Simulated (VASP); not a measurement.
# FeO (I4/mmm) in VASP: a series of runs

The runs below take FeO through single point, with PBE, PBEsol.

Program: VASP 6.6.1. These are calculated values, not measurements. Logs are shortened: lines on timing, memory, paths and dates and some standing lists are left out, and cuts for length are marked.

### Step 1. The cell of the first run

It takes space group I4/mmm (No. 139, tetragonal). Conventional cell: a = 3.204 Å, b = 3.204 Å, c = 4.167 Å, α = 90.00°, β = 90.00°, γ = 90.00°. Fe (site symmetry 4/mmm) has 6 O at 2.08 to 2.27 Å within 2.8 Å. Within 2.8 Å of O (site symmetry 4/mmm) lie 6 Fe at 2.08 to 2.27 Å.

### Step 2. Single point, PBE, collinear spin, ferromagnetic start

INCAR reads:

```
PREC     = Accurate       # precision mode
ENCUT    = 800            # plane-wave cutoff, eV
EDIFF    = 1E-6           # SCF threshold, eV
ISMEAR   = -1             # smearing method
SIGMA    = 0.05           # smearing width, eV
LREAL    = False          # projectors in reciprocal space
LASPH    = True           # aspherical terms in the spheres
NELM     = 300            # most SCF steps
ALGO     = All            # electronic algorithm
ISIF     = 2              # what is computed and relaxed
LWAVE    = False          # write WAVECAR
LCHARG   = True           # write CHGCAR
ISPIN    = 2              # spin polarisation
MAGMOM   = 0.8 0          # initial moments
LORBIT   = 11             # projections on sites
NUPDOWN  = 0.8            # fixed moment
LMAXMIX  = 4              # l up to which the mixer works
GGA      = PE             # functional
LVHAR    = True         
NBANDS   = 18             # bands
GGA_COMPAT= False        
ISEARCH  = 1            
KPAR     = 4
```

KPOINTS reads:

```
regular mesh
0
Gamma
  10 10 10
```

POSCAR reads:

```
FeO
1.0
   -1.6021034130      1.6021034130      2.0833922500
    1.6021034130     -1.6021034130      2.0833922500
    1.6021034130      1.6021034130     -2.0833922500
Fe O
1 1
Direct
    0.0000000000      0.0000000000      0.0000000000
    0.5000000000      0.5000000000      0.0000000000
```

Potentials or basis: VASP PAW PBE potentials, release 64 (Fe, O).

Launch:

```
cat potpaw_PBE.64/Fe/POTCAR potpaw_PBE.64/O/POTCAR > POTCAR
mpirun -np 4 vasp_std > vasp.out
```

OUTCAR:

```text
PREC = Accurate
   ENCUT = 800
   EDIFF = 1E-6
   ISMEAR = -1
   LREAL = False
   LASPH = True
   NELM = 300
   ISIF = 2
   ISPIN = 2
   LORBIT = 11
   NUPDOWN = 0.8
   GGA = PE

 ion  position               nearest neighbor table
   1  0.000  0.000  0.000-   2 2.08   2 2.08   2 2.27   2 2.27   2 2.27   2 2.27
   2  0.500  0.500  0.000-   1 2.08   1 2.08   1 2.27   1 2.27   1 2.27   1 2.27

  LATTYP: Found a body centered tetragonal cell.
 ALAT       =     3.2042068260
 C/A-ratio  =     1.3004105934

  Lattice vectors:

 A1 = (  -1.6021034130,   1.6021034130,   2.0833922500)
 A2 = (   1.6021034130,  -1.6021034130,   2.0833922500)
 A3 = (   1.6021034130,   1.6021034130,  -2.0833922500)

Analysis of symmetry for initial positions (statically):
=====================================================================
 Subroutine PRICEL returns:
 Original cell was already a primitive cell.

 Routine SETGRP: Setting up the symmetry group for a
 body centered tetragonal supercell.

 Subroutine GETGRP returns: Found 16 space group operations
 (whereof 16 operations were pure point group operations)
 out of a pool of 16 trial point group operations.

The static configuration has the point symmetry D_4h.

Analysis of symmetry for dynamics (positions and initial velocities):
=====================================================================
 Subroutine PRICEL returns:
 Original cell was already a primitive cell.

 Routine SETGRP: Setting up the symmetry group for a
 body centered tetragonal supercell.

 Subroutine GETGRP returns: Found 16 space group operations
 (whereof 16 operations were pure point group operations)
 out of a pool of 16 trial point group operations.

The dynamic configuration has the point symmetry D_4h.

Analysis of structural, dynamic, and magnetic symmetry:
=====================================================================
 Subroutine PRICEL returns:
 Original cell was already a primitive cell.

 Routine SETGRP: Setting up the symmetry group for a
 body centered tetragonal supercell.

 Subroutine GETGRP returns: Found 16 space group operations
 (whereof 16 operations were pure point group operations)
 out of a pool of 16 trial point group operations.

The overall configuration has the point symmetry D_4h.

 Subroutine INISYM returns: Found 16 space group operations
 (whereof 16 operations are pure point group operations),
 and found     1 'primitive' translations

----------------------------------------------------------------------------------------

                                     Primitive cell

  volume of cell :      21.3901

  direct lattice vectors                    reciprocal lattice vectors
    -1.602103413  1.602103413  2.083392250     0.000000000  0.312089717  0.239993213
     1.602103413 -1.602103413  2.083392250     0.312089717  0.000000000  0.239993213
     1.602103413  1.602103413 -2.083392250     0.312089717  0.312089717  0.000000000

  length of vectors
     3.077985373  3.077985373  3.077985373     0.393696245  0.393696245  0.441361510

  position of ions in fractional coordinates (direct lattice)
     0.000000000  0.000000000  0.000000000
     0.500000000  0.500000000  0.000000000

  ion indices of the primitive-cell ions
   primitive index   ion index
                 1           1
                 2           2

----------------------------------------------------------------------------------------

 KPOINTS: regular mesh

Automatic generation of k-mesh.
 Grid dimensions read from file:
 generate k-points for:   10   10   10

 Generating k-lattice:

  Cartesian coordinates                     Fractional coordinates (reciprocal lattice)
     0.000000000  0.031208972  0.023999321     0.100000000  0.000000000  0.000000000
     0.031208972  0.000000000  0.023999321     0.000000000  0.100000000  0.000000000
     0.031208972  0.031208972  0.000000000     0.000000000  0.000000000  0.100000000

  Length of vectors
     0.039369625  0.039369625  0.044136151

  Shift w.r.t. Gamma in fractional coordinates (k-lattice)
     0.000000000  0.000000000  0.000000000

 Subroutine IBZKPT returns following result:
 ===========================================

 Found    102 irreducible k-points:

 Following reciprocal coordinates:
            Coordinates               Weight
  0.000000  0.000000  0.000000      1.000000
  0.100000  0.000000 -0.000000      8.000000
  0.200000  0.000000 -0.000000      8.000000
  0.300000  0.000000 -0.000000      8.000000
  0.400000  0.000000 -0.000000      8.000000
  0.500000  0.000000 -0.000000      4.000000
[... 16 lines left out ...]
  0.300000  0.300000  0.000000      8.000000
  0.400000  0.300000 -0.000000     16.000000
 [... further k-points ...]
   k-points           NKPTS =    102   k-points in BZ     NKDIM =    102   number of bands    NBANDS=     18
   number of dos      NEDOS =    301   number of ions     NIONS =      2
   total plane-waves  NPLWV =  21952
   dimension x,y,z NGX =    28 NGY =   28 NGZ =   28
   dimension x,y,z NGXF=    56 NGYF=   56 NGZF=   56
   ions per type =               1   1
   NGX,Y,Z   is equivalent  to a cutoff of  15.12, 15.12, 15.12 a.u.
   NGXF,Y,Z  is equivalent  to a cutoff of  30.25, 30.25, 30.25 a.u.
 SYSTEM =  unknown system
   PREC   = accura    normal or accurate (medium, high low for compatibility)
   ISTART =      0    job   : 0-new  1-cont  2-samecut
   ICHARG =      2    charge: 1-file 2-atom 10-const
   ISPIN  =      2    spin polarized calculation?
   LNONCOLLINEAR =      F non collinear calculations
   LSORBIT =      F    spin-orbit coupling
   LASPH  =      T    aspherical Exc in radial PAW
   ENCUT  =  800.0 eV  58.80 Ry    7.67 a.u.   7.10  7.10  7.10*2*pi/ulx,y,z
   NELM   =    300;   NELMIN=  2; NELMDL= -5     # of ELM steps
   EDIFF  = 0.1E-05   stopping-criterion for ELM
   LREAL  =      F    real-space projection
   EDIFFG = 0.1E-04   stopping-criterion for IOM
   NSW    =      0    number of steps for IOM
   IBRION =     -1    ionic relax: 0-MD 1-quasi-New 2-CG
   NFREE  =      0    steps in history (QN), initial steepest desc. (CG)
   ISIF   =      2    stress and relaxation
   ISYM   =      2    0-nonsym 1-usesym 2-fastsym
   POTIM  = 0.5000    time-step for ionic-motion
   TEBEG  =    0.0;   TEEND  =   0.0 temperature during run
   PSTRESS=    0.0 pullay stress
   NELECT =      14.0000    total number of electrons
   NUPDOWN=       0.8000    fix difference up-down
   EMIN   =  10.00;   EMAX   =-10.00  energy-range for DOS
   EFERMI =   0.00;   METHOD = LEGACY
   ISMEAR =    -1;   SIGMA  =   0.05  broadening in eV -4-tet -1-fermi 0-gaus
   EFERMI_NEDOS =   21; number of points for ismear=-14 and -15
   IALGO  =     58    algorithm
   IMIX   =      4    mixing-type and parameters
     AMIX     =   0.40;   BMIX     =  1.00
     AMIX_MAG =   1.60;   BMIX_MAG =  1.00
  volume/ion in A,a.u.               =      10.70        72.17
  Fermi-wavevector in a.u.,A,eV,Ry     =   1.421391  2.686039 27.488551  2.020352
  Thomas-Fermi vector in A             =   2.542205
   LORBIT       =     11    0 simple, 1 ext, 2 COOP (PROOUT), +10 PAW based schemes
   GGA     = PE    functional components
   LHFCALC =     F    Hartree Fock is set to
   AEXX    =    0.0000 exact exchange contribution
   IVDW    =     0    specifies the selected vdW correction
   LEPSILON=     F    determine dielectric tensor
   LRPA    =     F    only Hartree local field effects (RPA)
 spin polarized calculation
  energy-cutoff  :      800.00
  volume of cell :       21.39
 maximum number of plane-waves:      1121
   NGX = 15   NGY = 15   NGZ = 15

 number of electron      14.0000002 magnetization       0.8000001

 Free energy of the ion-electron system (eV)
  ---------------------------------------------------
  ext. energy  EPLUGINS =         0.00000000
  ---------------------------------------------------
  free energy    TOTEN  =       -13.49822466 eV

  energy without entropy =      -13.46014304  energy(sigma->0) =      -13.47918385

 E-fermi :   5.1213     XC(G=0): -11.8457

 val. band max:        5.1200674232   @ k =  -0.2000  -0.3000   0.1000
 cond. band min:       4.7109812645   @ k =   0.2000   0.0000  -0.0000
 fundamental gap:     -0.4090861587
 Fermi energy:         4.7034171595

 spin component 1

 k-point     1 :       0.0000    0.0000    0.0000
  band No.  band energies     occupation
      1     -15.0699      1.00000
      2       1.3455      1.00000
      3       1.5920      1.00000
      4       1.5920      1.00000
      5       2.9912      1.00000
      6       2.9913      1.00000
[... 10 lines left out ...]
     17      27.6154      0.00000
     18      27.8046      0.00000

 k-point     2 :       0.1000    0.0000   -0.0000
  band No.  band energies     occupation
      1     -14.9872      1.00000
      2       0.7812      1.00000
      3       1.1144      1.00000
      4       1.3019      1.00000
      5       3.1258      1.00000
      6       3.1404      1.00000
[... 10 lines left out ...]
     17      27.5973      0.00000
     18      29.1485      0.00000

 k-point     3 :       0.2000    0.0000   -0.0000
  band No.  band energies     occupation
      1     -14.7626      1.00000
      2      -0.4471      1.00000
      3       0.4818      1.00000
      4       0.7543      1.00000
      5       3.2820      1.00000
      6       3.4246      1.00000
[... 412 lines left out ...]
 k-point    23 :       0.3000    0.3000    0.0000
  band No.  band energies     occupation
      1     -14.0604      1.00000
      2      -1.9086      1.00000
      3      -0.8612      1.00000
      4      -0.3306      1.00000
      5       3.6299      1.00000
      6       3.9086      1.00000
[... 10 lines left out ...]
     17      31.9994      0.00000
     18      34.1723      0.00000

 k-point    24 :       0.4000    0.3000   -0.0000
  band No.  band energies     occupation
      1     -14.0528      1.00000
      2      -1.6266      1.00000
      3      -1.0208      1.00000
      4      -0.1403      1.00000
      5       3.4964      1.00000
      6       3.7496      1.00000
[... 10 lines left out ...]
     17      31.7806      0.00000
     18      33.8000      0.00000

 [... further k-points ...]

 spin component 2

 k-point     1 :       0.0000    0.0000    0.0000
  band No.  band energies     occupation
      1     -15.0561      1.00000
      2       1.3332      1.00000
      3       1.6103      1.00000
      4       1.6103      1.00000
      5       3.5556      1.00000
      6       3.9461      1.00000
[... 10 lines left out ...]
     17      27.3243      0.00000
     18      28.0744      0.00000

 k-point     2 :       0.1000    0.0000   -0.0000
  band No.  band energies     occupation
      1     -14.9737      1.00000
      2       0.8305      1.00000
      3       1.2042      1.00000
      4       1.2883      1.00000
      5       3.8210      1.00000
      6       4.0699      1.00000
[... 10 lines left out ...]
     17      27.8681      0.00000
     18      28.9880      0.00000

 k-point     3 :       0.2000    0.0000   -0.0000
  band No.  band energies     occupation
      1     -14.7499      1.00000
      2      -0.3575      1.00000
      3       0.6456      1.00000
      4       0.7011      1.00000
      5       4.1636      1.00000
      6       4.3253      1.00000
[... 412 lines left out ...]
 k-point    23 :       0.3000    0.3000    0.0000
  band No.  band energies     occupation
      1     -14.0524      1.00000
      2      -1.8274      1.00000
      3      -0.7497      1.00000
      4      -0.2284      1.00000
      5       4.3520      1.00000
      6       5.0254      0.87333
[... 10 lines left out ...]
     17      32.0441      0.00000
     18      34.1020      0.00000

 k-point    24 :       0.4000    0.3000   -0.0000
  band No.  band energies     occupation
      1     -14.0452      1.00000
      2      -1.5391      1.00000
      3      -0.9503      1.00000
      4      -0.0551      1.00000
      5       4.2070      1.00000
      6       4.7892      0.99871
[... 10 lines left out ...]
     17      31.9809      0.00000
     18      33.8271      0.00000

 [... further k-points ...]

------------------------ aborting loop because EDIFF is reached ----------------------------------------

  FORCE on cell =-STRESS in cart. coord.  units (eV):
  Direction    XX          YY          ZZ          XY          YZ          ZX
  --------------------------------------------------------------------------------------
  -------------------------------------------------------------------------------------
  Total       -3.1562210     -3.1562210     -3.5428918      0.0000000      0.0000000      0.0000000
  in kB     -236.4100117   -236.4100117   -265.3727633      0.0000000      0.0000000      0.0000000
  external PRESSURE =    -246.0642622 kB  Pullay stress =       0.0000000 kB

 VOLUME and BASIS-vectors are now :
 -----------------------------------------------------------------------------
  energy-cutoff  :      800.00
  volume of cell :       21.39
      direct lattice vectors                 reciprocal lattice vectors
    -1.602103413  1.602103413  2.083392250     0.000000000  0.312089717  0.239993213
     1.602103413 -1.602103413  2.083392250     0.312089717  0.000000000  0.239993213
     1.602103413  1.602103413 -2.083392250     0.312089717  0.312089717  0.000000000

 POSITION                                       TOTAL-FORCE (eV/Angst)
 -----------------------------------------------------------------------------------
      0.00000      0.00000      0.00000        -0.000000     -0.000000      0.000000
      0.00000      0.00000      2.08339         0.000000      0.000000     -0.000000
 -----------------------------------------------------------------------------------
    total drift:                                0.000000     -0.000000      0.000000

  FREE ENERGIE OF THE ION-ELECTRON SYSTEM (eV)
  ---------------------------------------------------
  free  energy   TOTEN  =       -13.4982246578 eV

  energy  without entropy=      -13.4601435884  energy(sigma->0) =      -13.47918412

 total charge

# of ion       s       p       d       tot
------------------------------------------
    1        0.255   0.295   6.215   6.765
    2        1.558   3.345   0.000   4.903
--------------------------------------------------
tot          1.813   3.640   6.215  11.668

 magnetization (x)

# of ion       s       p       d       tot
------------------------------------------
    1        0.002  -0.001   0.794   0.795
    2       -0.004   0.013   0.000   0.009
--------------------------------------------------
tot         -0.002   0.012   0.794   0.804
```

Wall time 4.4 min (4 MPI ranks of AMD EPYC 7R13 (Zen 3), shared host); peak memory 0.36 GiB.

What came out:

| Property | Result |
| --- | --- |
| Free energy | -13.4982 eV |
| Pressure | -24.6 GPa |
| Net moment | 0.80 μB per cell |
| Site moments | Fe +0.80; O +0.01 μB |
| Valence electrons inside the program's atomic spheres | Fe 6.76; O 4.90 |

Caveat: the cell stands under tension; the total moment is fixed, so each spin has its own Fermi level and the state may be an excited one; a cell with one magnetic atom can't hold antiferromagnetic order, which such compounds often take.

### Step 3. Single point, PBEsol, collinear spin, ferromagnetic start

INCAR reads:

```
PREC = Accurate ; ENCUT = 700
EDIFF = 1E-6 ; ISMEAR = -1
SIGMA = 0.05 ; LREAL = False
LASPH = True ; NELM = 200
ALGO = Normal ; ISIF = 2
LWAVE = False ; LCHARG = False
ISPIN = 2 ; MAGMOM = 0.8 0
LORBIT = 11 ; NUPDOWN = 0.8
LMAXMIX = 4 ; GGA = PS
NBANDS = 22 ; GGA_COMPAT = False
```

KPOINTS reads:

```
Automatic mesh
0
Gamma
  10 10 10
```

POSCAR is that of step 2.

Potentials or basis: VASP PAW PBE potentials, release 64 (Fe_sv, O).

Launch:

```
cat potpaw_PBE.64/Fe_sv/POTCAR potpaw_PBE.64/O/POTCAR > POTCAR
mpirun -np 1 vasp_std > vasp.out
```

Wall time 4.3 min (1 thread of AMD EPYC 7R13 (Zen 3), shared host); peak memory 0.22 GiB.

The run converged. Its results:

| Item | Value |
| --- | --- |
| Free energy | -14.3977 eV |
| Pressure | -34.7 GPa |
| Net moment | 0.80 μB per cell |
| Site moments | Fe +0.76; O +0.02 μB |
| Valence electrons inside the program's atomic spheres | Fe 13.67; O 4.87 |

Stress tensor (GPa, compression positive):
```
-33.08   0.00   0.00
  0.00 -33.08   0.00
  0.00   0.00 -37.95
```

Caveat: the cell stands under tension; the PAW data sets were made with another functional, which shifts forces and pressure a little; the total moment is fixed, so each spin has its own Fermi level and the state may be an excited one; a cell with one magnetic atom can't hold antiferromagnetic order, which such compounds often take.
